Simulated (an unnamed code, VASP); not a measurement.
ZrO2: VASP beside the unnamed code

File INCAR:

```
  ALGO = Normal
  EDIFF = 1E-6
  ENCUT = 600
  GGA = RE
  GGA_COMPAT = F
  ISIF = 2
  ISMEAR = -1
  LASPH = T
  LCHARG = F
  LREAL = F
  LWAVE = F
  NBANDS = 60
  NELM = 120
  PREC = Accurate
  SIGMA = 0.05
```

KPOINTS

```
k-points
0
Gamma
  5 5 5
```

POSCAR

```
ZrO2
1.0
    5.0791144428      0.0000000000      0.0000000000
    0.0000000000      5.1319900297      0.0000000000
   -0.8363041590      0.0000000000      5.1841343890
Zr O
4 8
Direct
    0.2762000000      0.4603000000      0.7090000000
    0.7238000000      0.9603000000      0.7910000000
    0.7238000000      0.5397000000      0.2910000000
    0.2762000000      0.0397000000      0.2090000000
    0.0694000000      0.1685000000      0.8463000000
    0.9306000000      0.6685000000      0.6537000000
    0.9306000000      0.8315000000      0.1537000000
    0.0694000000      0.3315000000      0.3463000000
    0.4490000000      0.7441000000      0.9792000000
    0.5510000000      0.2441000000      0.5208000000
    0.5510000000      0.2559000000      0.0208000000
    0.4490000000      0.7559000000      0.4792000000
```

Contents of input.yaml:

```yaml
crystal:
  lattice:
    - [5.0791144428, 0.0, 0.0]
    - [0.0, 5.1319900297, 0.0]
    - [-0.836304159, 0.0, 5.184134389]
  atoms:
    - { symbol: Zr, position: [0.2762, 0.4603, 0.709] }
    - { symbol: Zr, position: [0.7238, 0.9603, 0.791] }
    - { symbol: Zr, position: [0.7238, 0.5397, 0.291] }
    - { symbol: Zr, position: [0.2762, 0.0397, 0.209] }
    - { symbol: O, position: [0.0694, 0.1685, 0.8463] }
    - { symbol: O, position: [0.9306, 0.6685, 0.6537] }
    - { symbol: O, position: [0.9306, 0.8315, 0.1537] }
    - { symbol: O, position: [0.0694, 0.3315, 0.3463] }
    - { symbol: O, position: [0.449, 0.7441, 0.9792] }
    - { symbol: O, position: [0.551, 0.2441, 0.5208] }
    - { symbol: O, position: [0.551, 0.2559, 0.0208] }
    - { symbol: O, position: [0.449, 0.7559, 0.4792] }
hamiltonian:
  xc: revpbe
  pseudopotentials: { kind: paw }
kpoints:
  mp_grid: { grid: [5, 5, 5] }
scf:
  occupations: { method: fermi_dirac, width: 0.05 }
output:
  forces: true
  stress: true
  eigenvalues: true
  write_density: true
  write_potential: true
  elf: true
  volumetric_format: npy
```

Alike in both runs: task single point; functional revPBE; k mesh 5 × 5 × 5; occupations fermi-dirac, width 0.05 eV; no spin polarisation.

```csv
,VASP,unnamed code
version,VASP 6.6.1,unnamed code
potentials or method,"VASP PAW PBE potentials, release 64 (Zr_sv, O)",unnamed-code PAW
plane-wave cutoff (eV),600,420
valence electrons in the cell,96,96
```

VASP gave:

```
gap on the k mesh at the Fermi level (eV)                     : 3.88
least direct gap on the mesh (eV)                             : 3.93
pressure (GPa)                                                : 19.1
traceless stress, the component that is largest in VASP (GPa) : -0.81
rms of the force components (eV/Å)                            : 0.158
```

Question: Estimate the unnamed code's values.

Answer: gap on the k mesh at the Fermi level (eV): 3.89; least direct gap on the mesh (eV): 3.93; pressure (GPa): 19.0; traceless stress, the component that is largest in VASP (GPa): -0.78; rms of the force components (eV/Å): 0.153.

VASP's potentials were made for PBE, not for revPBE. Atom by atom the forces differ by 0.008 eV/Å (rms over components).

Noted on the unnamed code's run: odd divisions of the mesh miss points on the zone boundary, where band edges often lie, so the gap on the mesh can be too wide.

How long it took:

- unnamed code: 14 s of wall time on 2 threads of an Arm Neoverse V1, started by `dft run input.yaml --threads 2 --pin off --max-ram 5120MiB --backend cpu --events-out ev --progress --plain --runs-dir out`.

Each run was timed once on a host shared with other jobs, which can slow it. A time includes anything else that the run computed. The unnamed code was a development build. These times show the scale of the cost.
